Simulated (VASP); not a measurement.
Wanted: the native input for a VASP 6.6.1 run.

| Property | Result |
| --- | --- |
| Task | relaxation of cell and atoms |
| Functional | PBE |
| Potentials or basis | VASP PAW PBE potentials, release 64 (Be, H) |
| Cutoff | 600 eV |
| k mesh | 4 × 4 × 3 |
| Occupations | gaussian, width 0.15 eV |
| Spin | no spin polarisation |
| Dipole correction | no |
| Further INCAR settings | ALGO = Normal; EDIFF = 1e-07; IBRION = 2; EDIFFG = -0.08; NSW = 36; ISIF = 3 |

The structure of BeH2 lies in POSCAR:

```
BeH2
1.0
    2.4784253000     -2.1388451600      0.0000000000
    2.4784253000      2.1388451600      0.0000000000
   -2.0927792300      0.0000000000      3.7544872300
Be H
2 4
Direct
    0.0000000000      0.5000000000      0.5000000000
    0.5000000000      0.0000000000      0.0000000000
    0.5800316900      0.8107200900      0.3335585600
    0.1892799100      0.4199683100      0.1664414400
    0.8107200900      0.5800316900      0.8335585600
    0.4199683100      0.1892799100      0.6664414400
```

The cell was built from a structure type or drawn by symmetry, and may not be a known phase.

These files were run (other wordings do the same):

INCAR

```
  PREC = Accurate
  ENCUT = 600
  EDIFF = 1E-7
  ISMEAR = 0
  SIGMA = 0.15
  LREAL = False
  LASPH = True
  NELM = 120
  ALGO = Normal
  ISIF = 3
  LWAVE = False
  LCHARG = False
  GGA = PE
  IBRION = 2
  NSW = 36
  EDIFFG = -0.08
  GGA_COMPAT = False
  NELMIN = 4
```

KPOINTS

```
regular mesh
0
Gamma
  4 4 3
```

Potentials or basis: VASP PAW PBE potentials, release 64 (Be, H).

The run is started by

```bash
$ cat potpaw_PBE.64/Be/POTCAR potpaw_PBE.64/H/POTCAR > POTCAR
$ mpirun -np 1 vasp_std > vasp.out
```

Results of the run:

* Relaxed volume: 6.28 Å³/atom
* Relaxed cell: a = 3.071 Å, b = 3.071 Å, c = 4.881 Å, α = 113.56°, β = 113.56°, γ = 91.55°
* Space group after relaxing (to 0.1 Å): C2/c (No. 15)
* Energy gained by relaxing: 335.0 meV/atom
* Ionic steps: 30
* Pressure after relaxing: 0.2 GPa
* Largest force after relaxing: 0.066 eV/Å
* Band gap on the k mesh: zero (bands 4 and 5 overlap by 1.50 eV)

Caveat: the k points lie up to 0.57 Å⁻¹ apart in the final cell, too coarse for converged energies and pressures of a metal; the relaxation stopped at a loose force limit of 0.08 eV/Å, so its end isn't a converged minimum.

Run time: 4.8 min on 1 thread of Intel Xeon 8259CL, with other jobs on the host, peak memory 0.17 GiB.
